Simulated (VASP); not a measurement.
System: ZrSeS, a slab with vacuum.

```
Zr S Se
1.0
     3.64348    0.00000    0.00000
    -1.82174    3.15535    0.00000
     0.00000    0.00000   31.13415
Zr S Se
1 1 1
Direct
  0.33333 0.66667 0.29157
  0.66667 0.33333 0.33970
  0.66667 0.33333 0.23595
```

Base run:

| Property | Result |
| --- | --- |
| Program | VASP 6.6.1 |
| Functional | r2SCAN |
| Potentials or basis | VASP PAW PBE potentials, release 64 (Zr_sv, S, Se) |
| Cutoff | 440 eV |
| k mesh | 12 × 12 × 1 |
| Occupations | gaussian, width 0.01 eV |
| Spin | no spin polarisation |

Its results: band gap on the k mesh 1.22 eV (least direct gap 1.46 eV); largest force 0.005 eV/Å.

**Question.** The run is repeated on the same cell with these changes: functional from r2SCAN to PBE; cutoff from 440 eV to 400 eV; further incar settings from ALGO = Normal; EDIFF = 1e-06; NBANDS = 19 to ALGO = Normal; EDIFF = 1e-06; NBANDS = 19; NELMDL = -8. What comes out?

**Answer.** Band gap on the k mesh 0.92 eV (least direct gap 1.16 eV); largest force 0.244 eV/Å.

Caveats: the PAW data sets were made with another functional, which shifts forces and pressure a little (at least some runs).

A k mesh can miss the band edges.

Wall times with 3 atoms in the input: PBE single point, 3.8 min; r2SCAN single point, 20 min. They ran on one MPI rank of Intel Xeon (Emerald Rapids). Launch command: `mpirun -np 1 vasp_std > vasp.out`. The times give a sense of scale, and aren't a controlled comparison. The hosts were shared with other jobs.
